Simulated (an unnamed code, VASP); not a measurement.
## One calculation of Ta3TiN4, two programs

File INCAR:

```
SYSTEM = Ta3TiN4
ALGO = Normal ; EDIFF = 1E-6
ENCUT = 520 ; GGA = PE
ISIF = 2 ; ISMEAR = 0
ISPIN = 2 ; LASPH = .True.
LCHARG = .False. ; LMAXMIX = 4
LORBIT = 11 ; LREAL = .False.
LWAVE = .False. ; MAGMOM = 1 1 1 1 0 0 0 0
NBANDS = 46 ; NELM = 150
PREC = Accurate ; SIGMA = 0.1
```

Contents of KPOINTS:

```
k-points
0
Gamma
  6 6 2
  0 0 0
```

POSCAR

```
Ta3TiN4
1.0
    2.9427009000      0.0000000000      0.0000000000
   -1.4713504000      2.5484537000      0.0000000000
    0.0000000000      0.0000000000     11.3825828000
Ti Ta N
1 3 4
Direct
    0.0000000000      0.0000000000      0.5000000000
    0.0000000000      0.0000000000      0.0000000000
    0.0000000000      0.0000000000      0.2549560000
    0.0000000000      0.0000000000      0.7450440000
    0.6666667000      0.3333333000      0.8732760000
    0.6666667000      0.3333333000      0.1267240000
    0.6666667000      0.3333333000      0.3778760000
    0.6666667000      0.3333333000      0.6221240000
```

Input for the unnamed code:

```yaml
crystal:
  lattice:
    - [2.9427009, 0.0, 0.0]
    - [-1.4713504, 2.5484537, 0.0]
    - [0.0, 0.0, 11.3825828]
  atoms:
    - { symbol: Ti, position: [0.0, 0.0, 0.5], spin: 1.0 }
    - { symbol: Ta, position: [0.0, 0.0, 0.0], spin: 1.0 }
    - { symbol: Ta, position: [0.0, 0.0, 0.254956], spin: 1.0 }
    - { symbol: Ta, position: [0.0, 0.0, 0.745044], spin: 1.0 }
    - { symbol: "N", position: [0.6666667, 0.3333333, 0.873276] }
    - { symbol: "N", position: [0.6666667, 0.3333333, 0.126724] }
    - { symbol: "N", position: [0.6666667, 0.3333333, 0.377876] }
    - { symbol: "N", position: [0.6666667, 0.3333333, 0.622124] }
basis:
  ecutwfc: 420
kpoints:
  mp_grid: { grid: [6, 6, 2] }
hamiltonian:
  xc: pbe
scf:
  occupations: { method: gaussian, width: 0.1 }
  lower_state_search: "off"
output:
  forces: true
  stress: true
  eigenvalues: true
  populations: true
magnetization:
  spin_polarized: true
```

Alike in both runs: task single point; functional PBE; k mesh 6 × 6 × 2; occupations gaussian, width 0.1 eV; collinear spin.

|  | VASP | unnamed code |
| --- | --- | --- |
| version | VASP 6.6.1 | unnamed code |
| potentials or method | VASP PAW PBE potentials, release 64 (Ti_sv, Ta_pv, N) | scalar-relativistic, plane waves, PAW |
| plane-wave cutoff (eV) | 520 | 420 |
| valence electrons in the cell | 65 | 71 |

```csv
,VASP,unnamed code,unnamed code less VASP
gap on the k mesh at the Fermi level (eV),none,none,-
pressure (GPa),0.9,0.3,-0.63
"traceless stress, the component that is largest in VASP (GPa)",0.99,0.88,-0.104
rms of the force components (eV/Å),0.020,0.024,+0.0039
net moment per atom (μB),0.07,0.07,0.000
size of the moment on the site where the two differ most (μB),0.35,0.27,-0.078
```

Site moments also hang on the region over which each program counts them. Atom by atom the forces differ by 0.005 eV/Å (rms over components). A gap of «none» marks a metal or a gap that the smearing closes. VASP's potentials hold 65 valence electrons a cell and the unnamed code's 71, so a difference there can come from the potentials and not from the codes.

The k mesh is coarse, so the values compare programs but aren't converged. Neither program's run includes spin-orbit coupling.

Time and hardware:

- unnamed code: 4 s of wall time on 4 threads of an Arm Neoverse V2, started by `dft run input.yaml --threads 4 --pin off --max-ram 8192MiB --backend cpu --events-out ev --progress --plain --runs-dir out`.

Each time is that of a single run on a shared host, so it is rough. A run may also have computed things that aren't shown. The unnamed code was a development build. These times show the scale of the cost.
